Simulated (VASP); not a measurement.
HfC, 2 atoms in the cell. Symmetry: I4/mmm, No. 139, tetragonal system. The conventional cell has a = 3.321 Å, b = 3.321 Å, c = 4.650 Å, α = 90.00°, β = 90.00°, γ = 90.00°. Hf (site symmetry 4/mmm) has 6 C at 2.33 to 2.35 Å within 3.1 Å. C (site symmetry 4/mmm) has 6 Hf at 2.33 to 2.35 Å within 3.1 Å.  This cell differs from its parent crystal: equal xx and yy strain of +1 %.

| Item | Value |
| --- | --- |
| Program | VASP 6.6.1 |
| Task | electric field gradients |
| Functional | LDA |
| Potentials or basis | VASP PAW LDA potentials, release 64 (Hf_pv, C) |
| Cutoff | 520 eV |
| k mesh | 12 × 12 × 12 |
| Occupations | fermi-dirac, width 0.05 eV |
| Spin | no spin polarisation |
| Dipole correction | no |
| Further INCAR settings | ALGO = Normal; EDIFF = 1e-08; NBANDS = 14 |

Potentials or basis: VASP PAW LDA potentials, release 64 (Hf_pv, C).

Run with:

```bash
$ cat potpaw_LDA.64/Hf_pv/POTCAR potpaw_LDA.64/C/POTCAR > POTCAR
$ mpirun -np 1 vasp_std > vasp.out
```

Hardware: 1 thread of Intel Xeon 8481C (shared host).

Task: How long does it take, and how much memory?

Result: It took 64 s on 1 thread of Intel Xeon 8481C (shared host), peak memory 0.19 GiB. Counts: scf iterations 14, k points 163.
